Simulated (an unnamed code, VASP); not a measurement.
**CdO in VASP and in the unnamed code**

File POSCAR:

```
CdO
1.0
    2.4471400412      2.4471400412      0.0000000000
   -2.4471400412      2.4471400412      0.0000000000
    0.0000000000      0.0000000000      4.8942800824
Cd O
2 2
Direct
    0.0000000000      0.0000000000      0.0000000000
    0.5000000000      0.5000000000      0.5000000000
    0.5000000000      0.5000000000      0.0000000000
    0.0000000000      0.0000000000      0.5000000000
```

INCAR.step1

```
  PREC = Accurate
  ENCUT = 660
  ISMEAR = 0
  SIGMA = 0.1
  LREAL = False
  LASPH = True
  NELM = 120
  NBANDS = 26
  GGA = PE
  ALGO = Normal
  EDIFF = 1E-5
  LWAVE = True
  LCHARG = False
  GGA_COMPAT = False
```

The input INCAR.step2:

```
  PREC = Accurate
  ENCUT = 660
  EDIFF = 1E-6
  ISMEAR = 0
  SIGMA = 0.1
  LREAL = False
  LASPH = True
  NELM = 120
  ALGO = Normal
  ISIF = 2
  LWAVE = False
  LCHARG = False
  METAGGA = R2SCAN
  LMIXTAU = True
  NBANDS = 26
  ISTART = 1
  GGA_COMPAT = False
```

File KPOINTS:

```
regular mesh
0
Gamma
  16 16 12
```

Input for the unnamed code:

```yaml
crystal:
  lattice:
    - [2.4471400412, 2.4471400412, 0.0]
    - [-2.4471400412, 2.4471400412, 0.0]
    - [0.0, 0.0, 4.8942800824]
  atoms:
    - { symbol: Cd, position: [0.0, 0.0, 0.0] }
    - { symbol: Cd, position: [0.5, 0.5, 0.5] }
    - { symbol: O, position: [0.5, 0.5, 0.0] }
    - { symbol: O, position: [0.0, 0.0, 0.5] }
basis:
  ecutwfc: 500
kpoints:
  mp_grid: { grid: [16, 16, 12] }
hamiltonian:
  xc: r2scan
scf:
  occupations: { method: gaussian, width: 0.1 }
output:
  forces: true
  stress: true
  eigenvalues: true
```

Change from the starting cell: equal strain along all axes, cell held, atoms relaxed: +4.0 %.

Alike in both runs: task single point; functional r2SCAN; k mesh 16 × 16 × 12; occupations gaussian, width 0.1 eV; no spin polarisation.

|  | VASP | unnamed code |
| --- | --- | --- |
| version | VASP 6.6.1 | unnamed code |
| potentials or method | VASP PAW PBE potentials, release 64 (Cd, O) | scalar-relativistic, plane waves, PAW |
| plane-wave cutoff (eV) | 660 | 500 |
| valence electrons in the cell | 36 | 52 |

VASP gave:

| Item | Value |
| --- | --- |
| gap on the k mesh at the Fermi level (eV) | none |
| pressure (GPa) | -12.4 |

Q: Estimate the unnamed code's values.

A: gap on the k mesh at the Fermi level (eV): none; pressure (GPa): -13.2.

VASP's potentials were made for PBE, not for r2SCAN. A gap of «none» marks a metal or a gap that the smearing closes. The functional is the same, so the differences come from potentials, cutoffs and numerics. VASP's potentials hold 36 valence electrons a cell and the unnamed code's 52, so a difference there can come from the potentials and not from the codes.

Time and hardware:

|  | VASP | unnamed code |
| --- | --- | --- |
| wall time | not given | 107 s |
| run on | 1 core | 1 thread |
| processor | virtual AMD Turin | Arm Neoverse N1 |
| launch command | `mpirun -np 1 vasp_std > vasp.out` | `dft run input.yaml --threads 1 --pin off --max-ram 1331MiB --backend cpu --events-out ev --progress --plain --runs-dir out` |

Each run was timed once on a host shared with other jobs, which can slow it. A run may also have computed things that aren't shown. The unnamed code was a development build. These times show the scale of the cost.
